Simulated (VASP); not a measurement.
Input of a VASP 6.6.1 run:

The input INCAR:

```
PREC = Accurate ; ENCUT = 400
EDIFF = 1E-6 ; ISMEAR = 0
SIGMA = 0.03 ; LREAL = False
LASPH = True ; NELM = 120
ALGO = Normal ; ISIF = 2
LWAVE = False ; LCHARG = False
LDIPOL = True ; IDIPOL = 3
DIPOL = 0.5 0.5 0.285 ; GGA = PS
IVDW = 13 ; NBANDS = 20
GGA_COMPAT = False ; NELMDL = -8
```

File KPOINTS:

```
regular mesh
0
Gamma
  12 12 1
```

File POSCAR:

```
MoS2
1.0
    3.1251694408      0.0000000000      0.0000000000
   -1.5625847204      2.7064761268      0.0000000000
    0.0000000000      0.0000000000     30.0399999981
S Mo
2 1
Direct
    0.6666666667      0.3333333333      0.2329752659
    0.6666666667      0.3333333333      0.3369315251
    0.3333333333      0.6666666667      0.2849533955
```

Potentials or basis: VASP PAW PBE potentials, release 64 (S, Mo_sv).

The run is started by

```sh
$ cat potpaw_PBE.64/S/POTCAR potpaw_PBE.64/Mo_sv/POTCAR > POTCAR
$ mpirun -np 1 vasp_std > vasp.out
```

**Question.** What does it give for the band gap on the k mesh?

**Answer.** 1.87 eV.

**Question.** What does it give for the dispersion energy per atom?

**Answer.** -0.171 eV.

Forces in eV/Å, atoms in the order of the input:
```
S    0.000  0.000  0.002
S    0.000  0.000 -0.002
Mo   0.000  0.000  0.000
```

Caveat: the PAW data sets were made with another functional, which shifts forces and pressure a little.

The PBEsol+D4 single point behind this (3 atoms in its input) took 1.8 min (wall time) on one MPI rank of Intel Xeon (Emerald Rapids). The host was shared with other jobs, which can slow a run.
